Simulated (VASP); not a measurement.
Zn16Se3S13: single point with PBEsol

Crystal: Zn16Se3S13.

```xyz
64
Lattice="10.8151 0.0000 0.0000 0.0000 10.8151 0.0000 0.0000 0.0000 10.8151" Properties=species:S:1:pos:R:3 pbc="T T T"
Zn    0.0075    0.0044   10.8145
Zn   10.8121    0.0118    5.4065
Zn   10.8119    5.3137    0.0091
Zn    0.0103    5.4161    5.4169
Zn    5.4605   10.7804    0.0571
Zn    5.3545   10.7622    5.4694
Zn    5.4080    5.4208    0.0001
Zn    5.4158    5.4153    5.4060
Zn    2.6583    2.7485    0.0628
Zn    2.6498    2.7545    5.4711
Zn    2.7460    8.1509   10.7552
Zn    2.6980    8.0966    5.3957
Zn    8.1196    2.7070   10.8032
Zn    8.1704    2.7529    5.3475
Zn    8.0727    8.1475    0.0694
Zn    8.1635    8.0561    5.4743
Zn    2.6453   10.7642    2.6550
Zn    2.6548   10.7860    8.0649
Zn    2.7523    5.3572    2.7696
Zn    2.6970    5.4272    8.1255
Zn    8.1624    0.0664    2.6778
Zn    8.1732   10.7651    8.1777
Zn    8.1243    5.4227    2.7016
Zn    8.0710    5.3593    8.0660
Zn    0.0120    2.7094    2.7132
Zn   10.8068    2.7003    8.1173
Zn   10.7570    8.1547    2.7608
Zn    0.0615    8.1451    8.0730
Zn    5.4686    2.7503    2.6643
Zn    5.3982    2.8115    8.1225
Zn    5.3508    8.0485    2.6697
Zn    5.4186    8.1031    8.1231
S     1.3240    1.3523    1.3546
S     1.3188    1.3540    6.7612
S     1.3639    6.7537    6.7485
S     6.7889    1.3692    1.3399
S     6.7476    6.7411    1.3584
S     6.7451    6.7432    6.7654
S     4.0700    4.0689    1.3533
S     4.0371    4.1018    6.7588
S     4.0529    9.4469    1.3427
S     4.0208    9.4093    6.7820
S     9.4487    4.0279    1.3701
S     9.4797    4.0555    6.7498
S     9.4665    9.4899    1.3552
S     9.4911    9.4624    6.7619
S     4.0534    6.7418    4.0759
S     4.0671    6.7540    9.4534
S     9.4951    1.3659    4.0469
S     9.4797    1.3546    9.4798
S     9.4634    6.7405    4.0735
S     1.3345    4.0562    4.0714
S     1.3534    4.0399    9.4475
S     1.3364    9.4604    4.0733
S     1.3490    9.4765    9.4565
S     6.7749    4.0853    4.0451
S     6.7632    4.0736    9.4853
S     6.7607    9.4455    9.4789
Se    1.3626    6.7609    1.3705
Se    6.7920    1.3679    6.7775
Se    4.0266    1.3674    4.0429
Se    4.0430    1.3499    9.4794
Se    9.4534    6.7602    9.4562
Se    6.7759    9.4336    4.0456
```

| Item | Value |
| --- | --- |
| Program | VASP 6.6.1 |
| Task | single point |
| Functional | PBEsol |
| Potentials or basis | VASP PAW PBE potentials, release 64 (Zn, S, Se) |
| Cutoff | 500 eV |
| k mesh | 1 × 1 × 1, shifted |
| Occupations | fermi-dirac, width 0.05 eV |
| Spin | no spin polarisation |

- Pressure: 0.2 GPa
- Largest force: 0.016 eV/Å
- Band gap on the k mesh: 2.88 eV

Forces on the atoms (eV/Å):
```
Zn   0.003  0.006 -0.004
Zn  -0.002  0.006 -0.005
Zn   0.003 -0.015 -0.003
Zn  -0.006 -0.006 -0.001
Zn   0.008  0.005  0.000
Zn  -0.005  0.002  0.003
Zn   0.000 -0.007 -0.002
Zn  -0.003 -0.011  0.000
Zn   0.001  0.004  0.003
Zn  -0.003  0.003  0.006
Zn   0.005 -0.003 -0.007
Zn   0.000 -0.005 -0.002
Zn   0.002  0.005 -0.003
Zn   0.003  0.006 -0.008
Zn   0.001 -0.001  0.002
Zn  -0.003 -0.005  0.008
Zn   0.003  0.001 -0.005
Zn  -0.001  0.006 -0.008
Zn   0.000 -0.012  0.003
Zn  -0.002 -0.007  0.004
Zn   0.005  0.009 -0.004
Zn   0.001  0.001  0.001
Zn   0.000 -0.004 -0.002
Zn  -0.004 -0.013 -0.002
Zn   0.003  0.006 -0.003
Zn  -0.002  0.000 -0.002
Zn   0.001 -0.001  0.001
Zn   0.003 -0.002 -0.001
Zn   0.006  0.001 -0.006
Zn   0.001  0.008 -0.005
Zn   0.000 -0.006 -0.003
Zn   0.003 -0.008 -0.001
S   -0.012 -0.007  0.005
S   -0.001 -0.008  0.006
S    0.000  0.002 -0.003
S   -0.010 -0.006  0.002
S    0.001  0.006 -0.002
S    0.001  0.013 -0.003
S   -0.003  0.005  0.004
S    0.009  0.008  0.001
S   -0.003  0.002  0.005
S    0.000  0.002  0.001
S   -0.008 -0.006  0.013
S    0.008  0.003  0.004
S   -0.004 -0.005  0.001
S    0.001  0.002  0.001
S   -0.002  0.016  0.001
S    0.000  0.003 -0.001
S    0.001 -0.008  0.009
S   -0.004 -0.003  0.000
S    0.006  0.001 -0.005
S   -0.001  0.004 -0.002
S   -0.003  0.008  0.003
S    0.002 -0.005  0.002
S   -0.008  0.002  0.003
S   -0.001  0.003  0.007
S    0.008  0.000  0.004
S   -0.004  0.003 -0.001
Se   0.003  0.009  0.000
Se   0.000 -0.005  0.003
Se  -0.001  0.001 -0.003
Se  -0.003 -0.009  0.003
Se  -0.001  0.009 -0.001
Se   0.006 -0.004 -0.008
```

Stress tensor (GPa, compression positive):
```
 0.21 -0.26 -0.28
-0.26  0.21 -0.28
-0.28 -0.28  0.20
```

Levels at points of the mesh, in eV from the valence-band top:
```
           k point  band 285  band 286  band 287  band 288  band 289  band 290  band 291  band 292
(0.25, 0.25, 0.25)     -0.41     -0.36     -0.03      0.00      2.88      3.28      3.55      3.61
```

Run time: 66 min on 1 thread of Intel Xeon 8259CL, with other jobs on the host, peak memory 1.1 GiB.

Caveat: the PAW data sets were made with another functional, which shifts forces and pressure a little; a shifted mesh leaves out Γ, where band edges can lie. A k mesh can miss the band edges.
